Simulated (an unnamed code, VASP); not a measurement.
# One calculation of Ti3Sn, two programs

Contents of INCAR:

```
PREC = Accurate
ENCUT = 520
EDIFF = 1E-6
ISMEAR = -1
SIGMA = 0.05
LREAL = F
LASPH = T
NELM = 80
ALGO = Normal
ISIF = 2
LWAVE = F
LCHARG = T
GGA = CA
LELF = T
LVHAR = T
NBANDS = 33
```

File KPOINTS:

```
regular mesh
0
Gamma
  4 4 4
```

Contents of POSCAR:

```
Ti3Sn
1.0
    4.1569290000      0.0000000000      0.0000000000
    0.0000000000      4.1569290000      0.0000000000
    0.0000000000      0.0000000000      4.1569290000
Ti Sn
3 1
Direct
    0.4964191469      0.4991304862      0.0128980363
    0.4969312339     -0.0080745702      0.5147525431
    0.0013855805      0.5002612143      0.5141514450
   -0.0033863052     -0.0021034376      0.0149833170
```

Input for the unnamed code:

```yaml
crystal:
  lattice:
    - [4.156929, 0.0, 0.0]
    - [0.0, 4.156929, 0.0]
    - [0.0, 0.0, 4.156929]
  atoms:
    - { symbol: Ti, position: [0.4964191469182782, 0.499130486168177, 0.012898036288976017] }
    - { symbol: Ti, position: [0.49693123385453775, -0.008074570232856319, 0.5147525431234907] }
    - { symbol: Ti, position: [0.0013855804888264131, 0.5002612142910058, 0.5141514450462963] }
    - { symbol: Sn, position: [-0.0033863051729481892, -0.0021034376492845702, 0.014983316954134632] }
kpoints:
  mp_grid:
    grid: [4, 4, 4]
hamiltonian:
  xc: lda
scf:
  mixing:
    algorithm: broyden
    preconditioner: kerker_dos
  occupations:
    method: fermi_dirac
    width: 0.05
output:
  forces: true
```

Alike in both runs: task single point; functional LDA; k mesh 4 × 4 × 4; occupations fermi-dirac, width 0.05 eV; no spin polarisation.

|  | VASP | unnamed code |
| --- | --- | --- |
| version | VASP 6.6.1 | unnamed code |
| potentials or method | VASP PAW LDA potentials, release 64 (Ti_sv, Sn_d) | plane waves, PAW |
| plane-wave cutoff (eV) | 520 | 420 |
| valence electrons in the cell | 50 | 50 |

```csv
,VASP,unnamed code,unnamed code less VASP
rms of the force components (eV/Å),0.050,0.050,-0.0002
```

LDA's correlation is that of Perdew and Zunger in VASP and of Perdew and Wang (1992) in the unnamed code. Atom by atom the forces differ by 0.000 eV/Å (rms over components).

The k mesh is coarse, so the values compare programs but aren't converged.
